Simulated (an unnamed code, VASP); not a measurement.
One calculation of Ir, two programs

```xyz
2
Lattice="2.7514 0.0000 0.0000 -1.3757 2.3828 0.0000 0.0000 0.0000 4.6408" Properties=species:S:1:pos:R:3 pbc="T T T"
Ir    1.3757    0.7943    3.4806
Ir    0.0000    1.5885    1.1602
```

Change from the starting cell: strain +0.000 along x and y, +0.040 along z, atoms carried along.

Alike in both runs: task single point; functional PBEsol; k mesh 18 × 18 × 12; occupations gaussian, width 0.15 eV; no spin polarisation.

```csv
,VASP,unnamed code
version,VASP 6.6.1,unnamed code
potentials or method,"VASP PAW PBE potentials, release 64 (Ir)","scalar-relativistic, plane waves, PAW"
plane-wave cutoff (eV),520,420
valence electrons in the cell,18,34
```

|  | VASP | unnamed code | unnamed code less VASP |
| --- | --- | --- | --- |
| gap on the k mesh at the Fermi level (eV) | none | none | - |
| pressure (GPa) | -22.7 | -23.3 | -0.56 |
| traceless stress, the component that is largest in VASP (GPa) | -7.44 | -7.44 | +0.001 |

VASP's potentials were made for PBE, not for PBEsol. A gap of «none» marks a metal or a gap that the smearing closes. With one functional, cell and mesh, what is left measures potentials, basis and numerics. VASP's potentials hold 18 valence electrons a cell and the unnamed code's 34, so a difference there can come from the potentials and not from the codes.

Neither program's run includes spin-orbit coupling.

Run times:

- unnamed code: 6.9 s of wall time on 1 thread of an Arm Neoverse V1, started by `dft run input.yaml --threads 1 --pin off --max-ram 2560MiB --backend cpu --events-out ev --progress --plain --runs-dir out`.

Each run was timed once on a host shared with other jobs, which can slow it. A time includes anything else that the run computed. The unnamed code was a development build.
